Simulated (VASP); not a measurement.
## B16P15 (a cell with a defect): single point with PBE

System: B16P15 (a cell with a defect).

```
B P
1.0
    -4.54810    4.54810   -4.54810
     4.54810    4.54810    4.54810
     4.54810   -4.54810   -4.54810
B P
16 15
Direct
  0.99975 0.00302 0.99816
  0.00230 0.25437 0.74974
  0.00158 0.50260 0.49912
  0.99944 0.75004 0.25024
  0.25143 0.00559 0.75044
  0.21098 0.21128 0.45990
  0.24974 0.50269 0.25226
  0.25296 0.75575 0.00196
  0.50074 0.00274 0.49891
  0.50064 0.25094 0.25101
  0.50219 0.50227 0.04048
  0.50087 0.79120 0.75012
  0.74780 0.99960 0.24833
  0.75278 0.25411 0.00181
  0.78927 0.50190 0.74997
  0.75168 0.75384 0.50200
  0.99996 0.99779 0.74982
  0.99936 0.25167 0.50040
  0.99997 0.50064 0.24908
  0.00129 0.75283 0.00354
  0.25236 0.00006 0.50149
  0.25238 0.25252 0.24893
  0.24908 0.50031 0.99925
  0.24707 0.74734 0.74957
  0.50148 0.00136 0.25120
  0.50088 0.24855 0.99868
  0.50024 0.74894 0.49735
  0.75237 0.00183 0.00320
  0.74754 0.24663 0.75009
  0.74805 0.50017 0.49647
  0.75411 0.75490 0.25162
```

```yaml
Program: VASP 6.6.1
Task: single point
Functional: PBE
Potentials_or_basis: VASP PAW PBE potentials, release 64 (B, P)
Cutoff: 420 eV
k_mesh: 1 × 1 × 1
Occupations: fermi-dirac, width 0.01 eV
Spin: collinear spin
Fixed_moment: 2 μB
Dipole_correction: no
Charge: 3
Further_INCAR_settings: LREAL = Auto; ALGO = Normal; EDIFF = 1e-06; NBANDS = 86; NELECT = 120.0
```

```yaml
Largest_force: 0.801 eV/Å
Net_moment: 2.00 μB per cell
Site_moments: B +0.07, +0.04, +0.05, +0.02, +0.08, +0.03, +0.06 (each value once); P +0.07, +0.04, +0.03, +0.02, +0.05 (each value once) μB
Valence_electrons_inside_the_program's_atomic_spheres: B 1.89, 1.88, 1.90, 1.84, 1.91, 1.82 (each value once); P 2.53, 2.54 (each value once)
```

Forces on the atoms (eV/Å):
```
B    0.096  0.096 -0.512
B    0.180 -0.321  0.027
B    0.170  0.055  0.132
B    0.148  0.593 -0.136
B   -0.483 -0.236 -0.595
B    0.055  0.159 -0.148
B   -0.373  0.559 -0.055
B    0.022 -0.097  0.024
B   -0.209  0.087 -0.460
B   -0.129  0.519  0.106
B   -0.121  0.148  0.075
B   -0.163 -0.036 -0.240
B    0.106  0.651 -0.425
B   -0.259  0.028 -0.228
B    0.075 -0.114  0.063
B   -0.317  0.261  0.075
P    0.234  0.260  0.351
P   -0.153 -0.172  0.068
P    0.077 -0.328 -0.012
P   -0.057  0.103 -0.019
P    0.066 -0.252  0.455
P    0.082 -0.520  0.144
P    0.127 -0.130 -0.003
P    0.262 -0.085  0.286
P    0.070 -0.315  0.266
P    0.313 -0.218  0.119
P    0.286 -0.074  0.362
P    0.190  0.015  0.370
P   -0.107 -0.013  0.023
P   -0.184  0.015 -0.181
P   -0.006 -0.637  0.068
```

It took 2.8 min on 1 thread of Intel Xeon 8481C, on a shared host, peak memory 0.48 GiB.

Caveat: the k points lie up to 0.98 Å⁻¹ apart, too coarse for converged energies, forces and pressures; the cell carries a net charge on a neutralising background, which shifts energy and pressure; the total moment is fixed, so each spin has its own Fermi level and the state may be an excited one.
